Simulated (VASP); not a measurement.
# B (P6_3/mmc) in VASP: notebook

Runs on B. Level: PBE. Tasks: single point, relaxation of cell and atoms.

Everything below comes from runs of VASP 6.6.1. Logs are shortened: lines on timing, memory, paths and dates and some standing lists are left out, and cuts for length are marked.

**1. The cell of the first run**

It takes space group P6_3/mmc (No. 194, hexagonal). Conventional cell: a = 2.224 Å, b = 2.224 Å, c = 10.791 Å, α = 90.00°, β = 90.00°, γ = 120.00°. Within 2.9 Å of B (site symmetry 3m) lie 12 B at 2.20 to 2.22 Å. Within 2.9 Å of B (site symmetry -6m2) lie 12 B at 2.21 to 2.22 Å.

This isn't the form of B at room conditions, which is rhombohedral.

**2. Single point, PBE**

Contents of INCAR:

```
SYSTEM = B
  ALGO = Normal
  EDIFF = 1E-7
  ENCUT = 520
  GGA = PE
  ISIF = 2
  ISMEAR = 0
  LASPH = .True.
  LCHARG = .False.
  LREAL = .False.
  LWAVE = .False.
  NBANDS = 18
  NELM = 80
  PREC = Accurate
  SIGMA = 0.1
```

Contents of KPOINTS:

```
k-points
0
Gamma
  12 12 2
  0 0 0
```

Contents of POSCAR:

```
B
1.0
    2.2235107900      0.0000000000      0.0000000000
   -1.1117554000      1.9256168300      0.0000000000
    0.0000000000      0.0000000000     10.7908627000
B
6
Direct
    0.6666666700      0.3333333300      0.9172385900
    0.0000000000      0.0000000000      0.2500000000
    0.6666666700      0.3333333300      0.5827614100
    0.3333333300      0.6666666700      0.4172385900
    0.0000000000      0.0000000000      0.7500000000
    0.3333333300      0.6666666700      0.0827614100
```

Potentials or basis: VASP PAW PBE potentials, release 64 (B).

On the command line:

```bash
$ cat potpaw_PBE.64/B/POTCAR > POTCAR
$ mpirun -np 1 vasp_std > vasp.out
```

OUTCAR:

```text
SYSTEM = B
   EDIFF = 1E-7
   ENCUT = 520
   GGA = PE
   ISIF = 2
   ISMEAR = 0
   LASPH = .True.
   LREAL = .False.
   NELM = 80
   PREC = Accurate

 ion  position               nearest neighbor table
   1  0.667  0.333  0.917-
   2  0.000  0.000  0.250-
   3  0.667  0.333  0.583-
   4  0.333  0.667  0.417-
   5  0.000  0.000  0.750-
   6  0.333  0.667  0.083-

  LATTYP: Found a hexagonal cell.
 ALAT       =     2.2235107900
 C/A-ratio  =     4.8530741333

  Lattice vectors:

 A1 = (   2.2235107900,   0.0000000000,   0.0000000000)
 A2 = (  -1.1117554000,   1.9256168300,   0.0000000000)
 A3 = (   0.0000000000,   0.0000000000,  10.7908627000)

Analysis of symmetry for initial positions (statically):
=====================================================================
 Subroutine PRICEL returns:
 Original cell was already a primitive cell.

 Routine SETGRP: Setting up the symmetry group for a
 hexagonal supercell.

 Subroutine GETGRP returns: Found 24 space group operations
 (whereof 12 operations were pure point group operations)
 out of a pool of 24 trial point group operations.

The static configuration has the point symmetry D_3d.
 The point group associated with its full space group is D_6h.

Analysis of symmetry for dynamics (positions and initial velocities):
=====================================================================
 Subroutine PRICEL returns:
 Original cell was already a primitive cell.

 Routine SETGRP: Setting up the symmetry group for a
 hexagonal supercell.

 Subroutine GETGRP returns: Found 24 space group operations
 (whereof 12 operations were pure point group operations)
 out of a pool of 24 trial point group operations.

The dynamic configuration has the point symmetry D_3d.
 The point group associated with its full space group is D_6h.

 Subroutine INISYM returns: Found 24 space group operations
 (whereof 12 operations are pure point group operations),
 and found     1 'primitive' translations

----------------------------------------------------------------------------------------

                                     Primitive cell

  volume of cell :      46.2025

  direct lattice vectors                    reciprocal lattice vectors
     2.223510790  0.000000000  0.000000000     0.449739216  0.259657059  0.000000000
    -1.111755400  1.925616830  0.000000000     0.000000000  0.519314115  0.000000000
     0.000000000  0.000000000 10.790862700     0.000000000  0.000000000  0.092670997

  length of vectors
     2.223510790  2.223510793 10.790862700     0.519314116  0.519314115  0.092670997

  position of ions in fractional coordinates (direct lattice)
     0.666666670  0.333333330  0.917238590
     0.000000000  0.000000000  0.250000000
     0.666666670  0.333333330  0.582761410
     0.333333330  0.666666670  0.417238590
     0.000000000  0.000000000  0.750000000
     0.333333330  0.666666670  0.082761410

  ion indices of the primitive-cell ions
   primitive index   ion index
                 1           1
                 2           2
                 3           3
                 4           4
                 5           5
                 6           6

----------------------------------------------------------------------------------------

 KPOINTS: k-points

Automatic generation of k-mesh.
 Grid dimensions read from file:
 generate k-points for:   12   12    2

 Generating k-lattice:

  Cartesian coordinates                     Fractional coordinates (reciprocal lattice)
     0.037478268  0.021638088  0.000000000     0.083333333 -0.000000000  0.000000000
     0.000000000  0.043276176  0.000000000     0.000000000  0.083333333  0.000000000
     0.000000000  0.000000000  0.046335498     0.000000000  0.000000000  0.500000000

  Length of vectors
     0.043276176  0.043276176  0.046335498

  Shift w.r.t. Gamma in fractional coordinates (k-lattice)
     0.000000000  0.000000000  0.000000000

 Subroutine IBZKPT returns following result:
 ===========================================

 Found     38 irreducible k-points:

 Following reciprocal coordinates:
            Coordinates               Weight
  0.000000  0.000000  0.000000      1.000000
  0.083333  0.000000  0.000000      6.000000
  0.166667  0.000000  0.000000      6.000000
  0.250000  0.000000  0.000000      6.000000
  0.333333  0.000000  0.000000      6.000000
  0.416667  0.000000  0.000000      6.000000
[... 16 lines left out ...]
  0.250000  0.000000  0.500000      6.000000
  0.333333  0.000000  0.500000      6.000000
 [... further k-points ...]
   k-points           NKPTS =     38   k-points in BZ     NKDIM =     38   number of bands    NBANDS=     18
   number of dos      NEDOS =    301   number of ions     NIONS =      6
   total plane-waves  NPLWV =  25920
   dimension x,y,z NGX =    18 NGY =   18 NGZ =   80
   dimension x,y,z NGXF=    36 NGYF=   36 NGZF=  160
   ions per type =               6
   NGX,Y,Z   is equivalent  to a cutoff of  13.46, 13.46, 12.32 a.u.
   NGXF,Y,Z  is equivalent  to a cutoff of  26.92, 26.92, 24.65 a.u.
 SYSTEM =  B
   PREC   = accura    normal or accurate (medium, high low for compatibility)
   ISTART =      0    job   : 0-new  1-cont  2-samecut
   ICHARG =      2    charge: 1-file 2-atom 10-const
   ISPIN  =      1    spin polarized calculation?
   LNONCOLLINEAR =      F non collinear calculations
   LSORBIT =      F    spin-orbit coupling
   LASPH  =      T    aspherical Exc in radial PAW
   ENCUT  =  520.0 eV  38.22 Ry    6.18 a.u.   4.13  4.13 20.06*2*pi/ulx,y,z
   NELM   =     80;   NELMIN=  2; NELMDL= -5     # of ELM steps
   EDIFF  = 0.1E-06   stopping-criterion for ELM
   LREAL  =      F    real-space projection
   EDIFFG = 0.1E-05   stopping-criterion for IOM
   NSW    =      0    number of steps for IOM
   IBRION =     -1    ionic relax: 0-MD 1-quasi-New 2-CG
   NFREE  =      0    steps in history (QN), initial steepest desc. (CG)
   ISIF   =      2    stress and relaxation
   ISYM   =      2    0-nonsym 1-usesym 2-fastsym
   POTIM  = 0.5000    time-step for ionic-motion
   TEBEG  =    0.0;   TEEND  =   0.0 temperature during run
   PSTRESS=    0.0 pullay stress
   NELECT =      18.0000    total number of electrons
   NUPDOWN=      -1.0000    fix difference up-down
   EMIN   =  10.00;   EMAX   =-10.00  energy-range for DOS
   EFERMI =   0.00;   METHOD = LEGACY
   ISMEAR =     0;   SIGMA  =   0.10  broadening in eV -4-tet -1-fermi 0-gaus
   EFERMI_NEDOS =   21; number of points for ismear=-14 and -15
   IALGO  =     38    algorithm
   IMIX   =      4    mixing-type and parameters
     AMIX     =   0.40;   BMIX     =  1.00
     AMIX_MAG =   1.60;   BMIX_MAG =  1.00
  volume/ion in A,a.u.               =       7.70        51.96
  Fermi-wavevector in a.u.,A,eV,Ry     =   1.195668  2.259485 19.451185  1.429622
  Thomas-Fermi vector in A             =   2.331628
   LORBIT       =      0    0 simple, 1 ext, 2 COOP (PROOUT), +10 PAW based schemes
   GGA     = PE    functional components
   LHFCALC =     F    Hartree Fock is set to
   AEXX    =    0.0000 exact exchange contribution
   IVDW    =     0    specifies the selected vdW correction
   LEPSILON=     F    determine dielectric tensor
   LRPA    =     F    only Hartree local field effects (RPA)
 non-spin polarized calculation
 Gauss-broadening in eV      SIGMA  =   0.10
  energy-cutoff  :      520.00
  volume of cell :       46.20
 maximum number of plane-waves:      1260
 NGX is ok and might be reduce to    18

 number of electron      17.9999999 magnetization

 Free energy of the ion-electron system (eV)
  ---------------------------------------------------
  ext. energy  EPLUGINS =         0.00000000
  ---------------------------------------------------
  free energy    TOTEN  =       -30.24313301 eV

  energy without entropy =      -30.23886092  energy(sigma->0) =      -30.24099696

 E-fermi :   7.2857     XC(G=0): -11.9305

 val. band max:        7.2130988700   @ k =   0.3333   0.1667   0.0000
 cond. band min:       7.2945530309   @ k =   0.3333   0.0833   0.0000
 fundamental gap:      0.0814541609
 Fermi energy:         7.2857327455

 k-point     1 :       0.0000    0.0000    0.0000
  band No.  band energies     occupation
      1      -8.6918      2.00000
      2      -7.7059      2.00000
      3      -7.5427      2.00000
      4      -4.4697      2.00000
      5      -4.4390      2.00000
      6      -0.2669      2.00000
[... 10 lines left out ...]
     17      18.0681      0.00000
     18      19.1483      0.00000

 k-point     2 :       0.0833    0.0000    0.0000
  band No.  band energies     occupation
      1      -8.4591      2.00000
      2      -7.4737      2.00000
      3      -7.3104      2.00000
      4      -4.2377      2.00000
      5      -4.2073      2.00000
      6      -0.0093      2.00000
[... 10 lines left out ...]
     17      17.5545      0.00000
     18      18.5240      0.00000

 k-point     3 :       0.1667    0.0000    0.0000
  band No.  band energies     occupation
      1      -7.7614      2.00000
      2      -6.7784      2.00000
      3      -6.6145      2.00000
      4      -3.5452      2.00000
      5      -3.5156      2.00000
      6       0.7585      2.00000
[... 10 lines left out ...]
     17      16.4073      0.00000
     18      16.7725      0.00000

 k-point     4 :       0.2500    0.0000    0.0000
  band No.  band energies     occupation
      1      -6.6013      2.00000
      2      -5.6244      2.00000
      3      -5.4598      2.00000
      4      -2.4061      2.00000
      5      -2.3776      2.00000
      6       2.0153      2.00000
[... 10 lines left out ...]
     17      15.2009      0.00000
     18      16.2606      0.00000

 k-point     5 :       0.3333    0.0000    0.0000
  band No.  band energies     occupation
      1      -4.9852      2.00000
      2      -4.0241      2.00000
      3      -3.8592      2.00000
      4      -0.8646      2.00000
      5      -0.8362      2.00000
      6       3.6702      2.00000
[... 10 lines left out ...]
     17      14.2218      0.00000
     18      14.3750      0.00000

 k-point     6 :       0.4167    0.0000    0.0000
  band No.  band energies     occupation
      1      -2.9317      2.00000
      2      -2.0185      2.00000
      3      -1.8574      2.00000
      4       0.8117      2.00000
      5       0.8650      2.00000
      6       2.4738      2.00000
[... 10 lines left out ...]
     17      13.4051      0.00000
     18      13.6041      0.00000

 k-point     7 :       0.5000    0.0000    0.0000
  band No.  band energies     occupation
      1      -0.6235      2.00000
      2      -0.4941      2.00000
      3      -0.1121      2.00000
      4       0.2171      2.00000
      5       0.6992      2.00000
      6       0.9473      2.00000
[... 10 lines left out ...]
     17      13.3851      0.00000
     18      13.8591      0.00000

 k-point     8 :       0.0833    0.0833    0.0000
  band No.  band energies     occupation
      1      -7.9938      2.00000
      2      -7.0100      2.00000
      3      -6.8462      2.00000
      4      -3.7753      2.00000
      5      -3.7454      2.00000
      6       0.5035      2.00000
[... 10 lines left out ...]
     17      16.3432      0.00000
     18      17.8108      0.00000
[... 229 lines left out ...]
     17      11.7533      0.00000
     18      11.7900      0.00000

 k-point    20 :       0.0000    0.0000    0.5000
  band No.  band energies     occupation
      1      -8.4263      2.00000
      2      -8.4263      2.00000
      3      -6.2941      2.00000
      4      -6.2941      2.00000
      5      -2.1627      2.00000
      6      -2.1627      2.00000
[... 10 lines left out ...]
     17      18.5578      0.00000
     18      18.5578      0.00000

 k-point    21 :       0.0833    0.0000    0.5000
  band No.  band energies     occupation
      1      -8.1937      2.00000
      2      -8.1937      2.00000
      3      -6.0623      2.00000
      4      -6.0623      2.00000
      5      -1.9273      2.00000
      6      -1.9273      2.00000
[... 10 lines left out ...]
     17      18.1928      0.00000
     18      18.1928      0.00000

 k-point    22 :       0.1667    0.0000    0.5000
  band No.  band energies     occupation
      1      -7.4967      2.00000
      2      -7.4967      2.00000
      3      -5.3689      2.00000
      4      -5.3689      2.00000
      5      -1.2275      2.00000
      6      -1.2275      2.00000
[... 10 lines left out ...]
     17      17.2425      0.00000
     18      17.2433      0.00000

 k-point    23 :       0.2500    0.0000    0.5000
  band No.  band energies     occupation
      1      -6.3380      2.00000
      2      -6.3380      2.00000
      3      -4.2216      2.00000
      4      -4.2216      2.00000
      5      -0.0882      2.00000
      6      -0.0882      2.00000
[... 10 lines left out ...]
     17      15.5554      0.00000
     18      15.5554      0.00000

 k-point    24 :       0.3333    0.0000    0.5000
  band No.  band energies     occupation
      1      -4.7256      2.00000
      2      -4.7256      2.00000
      3      -2.6432      2.00000
      4      -2.6432      2.00000
      5       1.3960      2.00000
      6       1.3960      2.00000
[... 10 lines left out ...]
     17      14.6312      0.00000
     18      14.6313      0.00000

 [... further k-points ...]

------------------------ aborting loop because EDIFF is reached ----------------------------------------

  FORCE on cell =-STRESS in cart. coord.  units (eV):
  Direction    XX          YY          ZZ          XY          YZ          ZX
  --------------------------------------------------------------------------------------
  -------------------------------------------------------------------------------------
  Total      -12.3677968    -12.3677968    -11.0838297      0.0000000      0.0000000      0.0000000
  in kB     -428.8818239   -428.8818240   -384.3573107      0.0000011      0.0000000      0.0000000
  external PRESSURE =    -414.0403195 kB  Pullay stress =       0.0000000 kB

 VOLUME and BASIS-vectors are now :
 -----------------------------------------------------------------------------
  energy-cutoff  :      520.00
  volume of cell :       46.20
      direct lattice vectors                 reciprocal lattice vectors
     2.223510790  0.000000000  0.000000000     0.449739216  0.259657059  0.000000000
    -1.111755400  1.925616830  0.000000000     0.000000000  0.519314115  0.000000000
     0.000000000  0.000000000 10.790862700     0.000000000  0.000000000  0.092670997

 POSITION                                       TOTAL-FORCE (eV/Angst)
 -----------------------------------------------------------------------------------
      1.11176      0.64187      9.89780         0.000000     -0.000000      0.619296
      0.00000      0.00000      2.69772         0.000000      0.000000      0.000000
      1.11176      0.64187      6.28850         0.000000     -0.000000     -0.619296
     -0.00000      1.28374      4.50236        -0.000000      0.000000      0.619296
      0.00000      0.00000      8.09315         0.000000     -0.000000      0.000000
     -0.00000      1.28374      0.89307        -0.000000     -0.000000     -0.619296
 -----------------------------------------------------------------------------------
    total drift:                               -0.000000     -0.000000      0.000000

  FREE ENERGIE OF THE ION-ELECTRON SYSTEM (eV)
  ---------------------------------------------------
  free  energy   TOTEN  =       -30.2431330137 eV

  energy  without entropy=      -30.2388609163  energy(sigma->0) =      -30.24099696
```

Wall time 60 s (1 thread of Intel Xeon 8259CL, shared host); peak memory 0.14 GiB.

What came out:

- Free energy: -30.2431 eV
- Pressure: -41.4 GPa
- Largest force: 0.619 eV/Å
- Band gap on the k mesh: zero (bands 9 and 10 overlap by 8.21 eV)

Forces in eV/Å, atoms in the order of the input:
```
B    0.000  0.000  0.619
B    0.000  0.000  0.000
B    0.000  0.000 -0.619
B    0.000  0.000  0.619
B    0.000  0.000  0.000
B    0.000  0.000 -0.619
```

Levels at points of the mesh, in eV from the Fermi level:
```csv
k point,band 6,band 7,band 8,band 9,band 10,band 11
"(0.00, 0.00, 0.00)",-7.55,-5.00,1.01,1.11,8.86,8.93
"(0.50, 0.00, 0.00)",-6.34,-3.88,-3.86,-2.12,-1.98,1.49
"(0.00, 0.00, 0.50)",-9.45,-2.63,-2.63,5.05,5.05,10.37
"(0.50, 0.00, 0.50)",-6.25,-4.20,-4.20,-1.37,-1.37,0.30
```

Caveat: the cell stands under tension.

**3. Single point, PBE**

This run uses another cell than the first one, of 11.17 Å³/atom.

Contents of INCAR:

```
SYSTEM = B
PREC = Accurate
ENCUT = 520
EDIFF = 1E-6
ISMEAR = 0
SIGMA = 0.1
LREAL = .FALSE.
LASPH = .TRUE.
NELM = 60
ALGO = Normal
ISIF = 2
LWAVE = .FALSE.
LCHARG = .TRUE.
GGA = PE
LELF = .TRUE.
LVHAR = .TRUE.
NBANDS = 18
```

Contents of KPOINTS:

```
Automatic mesh
0
G
  12 12 2
  0 0 0
```

Contents of POSCAR:

```
B
1.0
    1.7149047897      0.0000000022      0.0000000000
   -0.8574523968      1.4851511118      0.0000000000
    0.0000000000      0.0000000000     26.3100940818
B
6
Direct
    0.6666666667      0.3333333333      0.9165655428
    0.0000000000      0.0000000000      0.2500000000
    0.6666666667      0.3333333333      0.5834344572
    0.3333333333      0.6666666667      0.4165655428
    0.0000000000      0.0000000000      0.7500000000
    0.3333333333      0.6666666667      0.0834344572
```

Potentials or basis: VASP PAW PBE potentials, release 64 (B).

On the command line:

```bash
$ cat potpaw_PBE.64/B/POTCAR > POTCAR
$ mpirun -np 1 vasp_std > vasp.out
```

Run time: 90 s. Hardware: 1 thread of Intel Xeon 8259CL, shared host; peak memory 0.16 GiB.

Results (log left out):

- Free energy: -35.9026 eV
- Pressure: 0.0 GPa
- Band gap on the k mesh: zero (bands 9 and 10 overlap by 11.02 eV)

Stress tensor (GPa, compression positive):
```
-0.14  0.00  0.00
 0.00 -0.14  0.00
 0.00  0.00  0.25
```

Levels at points of the mesh, in eV from the Fermi level:
| k point | band 10 | band 11 | band 12 | band 13 | band 14 | band 15 |
| --- | --- | --- | --- | --- | --- | --- |
| (0.00, 0.00, 0.00) | -7.40 | -7.40 | -7.23 | 1.90 | 2.55 | 2.55 |
| (0.50, 0.00, 0.00) | 1.36 | 1.36 | 1.37 | 5.67 | 5.70 | 5.70 |
| (0.00, 0.00, 0.50) | -7.56 | -7.28 | -7.28 | 2.06 | 2.06 | 3.31 |
| (0.50, 0.00, 0.50) | 1.34 | 1.36 | 1.36 | 5.68 | 5.68 | 5.74 |

Caveat: this functional lacks dispersion, which binds layers or chains, so the pressure and a relaxed spacing across them are unreliable.

**4. Single point, PBE**

This run uses another cell than the first one, of 11.16 Å³/atom.

Contents of INCAR:

```
SYSTEM = B
PREC = Accurate
ENCUT = 520
EDIFF = 1E-6
ISMEAR = 0
SIGMA = 0.1
LREAL = .FALSE.
LASPH = .TRUE.
NELM = 100
ALGO = Normal
ISIF = 2
LWAVE = .FALSE.
LCHARG = .FALSE.
GGA = PE
NBANDS = 18
```

Contents of KPOINTS:

```
Automatic mesh
0
G
  24 24 2
  0 0 0
```

Contents of POSCAR:

```
B
1.0
    1.7108306102      0.0000000000      0.0000000000
   -0.8554153051      1.4816227701      0.0000000000
    0.0000000000      0.0000000000     26.4220089986
B
6
Direct
    0.6666666667      0.3333333333      0.9167219346
    0.0000000000      0.0000000000      0.2500000000
    0.6666666667      0.3333333333      0.5832780654
    0.3333333333      0.6666666667      0.4167219346
    0.0000000000      0.0000000000      0.7500000000
    0.3333333333      0.6666666667      0.0832780654
```

On the command line:

```bash
$ cat potpaw_PBE.64/B/POTCAR > POTCAR
$ mpirun -np 1 vasp_std > vasp.out
```

Run time: 3.8 min. Hardware: 1 thread of Intel Xeon 8259CL, shared host; peak memory 0.22 GiB.

The run converged. Its results:

```
Free energy            : -35.9949 eV
Pressure               : 0.0 GPa
Band gap on the k mesh : zero (bands 9 and 10 overlap by 11.04 eV)
```

Levels at points of the mesh, in eV from the Fermi level:
```csv
k point,band 10,band 11,band 12,band 13,band 14,band 15
"(0.00, 0.00, 0.00)",-7.51,-7.51,-7.35,1.86,2.51,2.51
"(0.50, 0.00, 0.00)",1.31,1.31,1.32,5.63,5.67,5.67
"(0.00, 0.00, 0.50)",-7.67,-7.39,-7.39,2.03,2.03,3.26
"(0.50, 0.00, 0.50)",1.30,1.32,1.32,5.64,5.64,5.70
```

Caveat: this functional lacks dispersion, which binds layers or chains, so the pressure and a relaxed spacing across them are unreliable.

[end of part 1 of 2]

The gap in the log of VASP goes by the Fermi energy; the results here count the filled bands.